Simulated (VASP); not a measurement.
A run of VASP 6.6.1 is set up as follows.

INCAR

```
PREC     = Accurate       # precision mode
ENCUT    = 520            # plane-wave cutoff, eV
EDIFF    = 1E-8           # SCF threshold, eV
ISMEAR   = 0              # smearing method
SIGMA    = 0.01           # smearing width, eV
LREAL    = False          # projectors in reciprocal space
LASPH    = True           # aspherical terms in the spheres
NELM     = 100            # most SCF steps
ALGO     = Normal         # electronic algorithm
ISIF     = 2              # what is computed and relaxed
LWAVE    = False          # write WAVECAR
LCHARG   = False          # write CHGCAR
IBRION   = 8              # ionic algorithm
NSW      = 1              # ionic steps
LEPSILON = True           # dielectric tensor by DFPT
```

File KPOINTS:

```
Automatic mesh
0
Gamma
  8 8 5
```

File POSCAR:

```
GaN
1.0
    3.1517472963      0.0000000000      0.0000000000
   -1.5758736482      2.7294932249      0.0000000000
    0.0000000000      0.0000000000      5.1383934931
Ga N
2 2
Direct
    0.3333333333      0.6666666667      0.0002938746
    0.6666666667      0.3333333333      0.5002938746
    0.3333333333      0.6666666667      0.3767061254
    0.6666666667      0.3333333333      0.8767061254
```

Potentials or basis: VASP PAW LDA potentials, release 64 (Ga_d, N).

Run with:

```sh
$ cat potpaw_LDA.64/Ga_d/POTCAR potpaw_LDA.64/N/POTCAR > POTCAR
$ mpirun -np 1 vasp_std > vasp.out
```

(1) Estimate the electronic dielectric tensor (diagonal).

(2) Predict the Born charges (mean of the diagonal).

(3) Estimate the highest phonon frequency at Γ, LO-TO splitting left out.

Results:

(1) 5.66, 5.66, 5.80.

(2) Ga +2.63; N -2.63 e.

(3) 702 cm⁻¹.

Caveat: the cell stands under pressure or tension, which shifts response properties.

The LDA phonon run behind this took 15 min on one MPI rank of Intel Xeon 6975P-C (Granite Rapids). The host was shared with other jobs, which can slow a run.
